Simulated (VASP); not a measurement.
BaTiO3:

```
Ba Ti O
1.0
     4.00730    0.00000    0.00000
     0.00000    4.00730    0.00000
     0.00000    0.00000    4.00730
Ba Ti O
1 1 3
Cartesian
  2.0036 2.0036 2.0036
  0.0000 0.0000 0.0000
  2.0036 0.0000 0.0000
  0.0000 2.0036 0.0000
  0.0000 0.0000 2.0036
```

| Property | Result |
| --- | --- |
| Program | VASP 6.6.1 |
| Task | relaxation of cell and atoms |
| Functional | PBE |
| Potentials or basis | VASP PAW PBE potentials, release 64 (Ba_sv, Ti_sv, O) |
| Cutoff | 600 eV |
| k mesh | 8 × 8 × 8 |
| Occupations | gaussian, width 0.02 eV |
| Spin | no spin polarisation |

At the start: pressure 3.1 GPa; volume 12.87 Å³/atom.

How do energy, volume and symmetry change on relaxing?

Over 3 steps the energy falls by 2.3 meV/atom and the volume is 13.11 Å³/atom (+1.9 %); space group Pm-3m (No. 221, to 0.1 Å) before and after.

The path:
```csv
step,energy change (eV),largest force (eV/Å),pressure (GPa),volume (Å³)
1,0.0000,0.0000,3.09,64.35
2,-0.0015,0.0000,-2.69,66.69
3,-0.0113,0.0000,0.00,65.55
```

Final structure:
```yaml
crystal:
  lattice:
    - [4.03194, 0.00000, 0.00000]
    - [0.00000, 4.03194, 0.00000]
    - [0.00000, 0.00000, 4.03194]
  atoms:
    - { symbol: Ba, position: [0.50000, 0.50000, 0.50000] }
    - { symbol: Ti, position: [0.00000, 0.00000, 0.00000] }
    - { symbol: O, position: [0.50000, 0.00000, 0.00000] }
    - { symbol: O, position: [0.00000, 0.50000, 0.00000] }
    - { symbol: O, position: [0.00000, 0.00000, 0.50000] }
```

Time and hardware: the PBE cell relaxation behind this (5 atoms in its input) took 92 s of wall time on one MPI rank of Intel Xeon 8481C. The command was `mpirun -np 1 vasp_std > vasp.out`. The host was shared, so the time is rough.
